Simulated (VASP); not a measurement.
Here is a VASP 6.6.1 calculation.

INCAR

```
PREC = Accurate
ENCUT = 500
EDIFF = 1E-6
ISMEAR = -1
SIGMA = 0.05
LREAL = False
LASPH = True
NELM = 120
ALGO = Normal
ISIF = 2
LWAVE = False
LCHARG = False
GGA = PE
IVDW = 12
NBANDS = 11
GGA_COMPAT = False
```

The input KPOINTS:

```
regular mesh
0
Gamma
  8 8 8
```

Contents of POSCAR:

```
AlAs
1.0
    0.0000000000      2.8304000000      2.8304000000
    2.8304000000      0.0000000000      2.8304000000
    2.8304000000      2.8304000000      0.0000000000
As Al
1 1
Direct
    0.7500000000      0.7500000000      0.7500000000
    0.0000000000      0.0000000000      0.0000000000
```

Potentials or basis: VASP PAW PBE potentials, release 64 (As, Al).

Run with:

```console
$ cat potpaw_PBE.64/As/POTCAR potpaw_PBE.64/Al/POTCAR > POTCAR
$ mpirun -np 1 vasp_std > vasp.out
```

Task: What does it give for the band gap on the k mesh?

Result: 1.43 eV, indirect (least direct gap 2.06 eV).

Task: Estimate the pressure.

Result: 0.3 GPa.

Task: Estimate the dispersion energy per atom.

Result: -0.317 eV.

A k mesh can miss the band edges. A hybrid or GW would open this gap; PBE tends to underestimate it.

Timing: the PBE+D3(BJ) single point behind this (2 atoms in its input) needed 17 s on one MPI rank of Intel Xeon Platinum 8488C (Sapphire Rapids). The host was shared, so the time is rough.
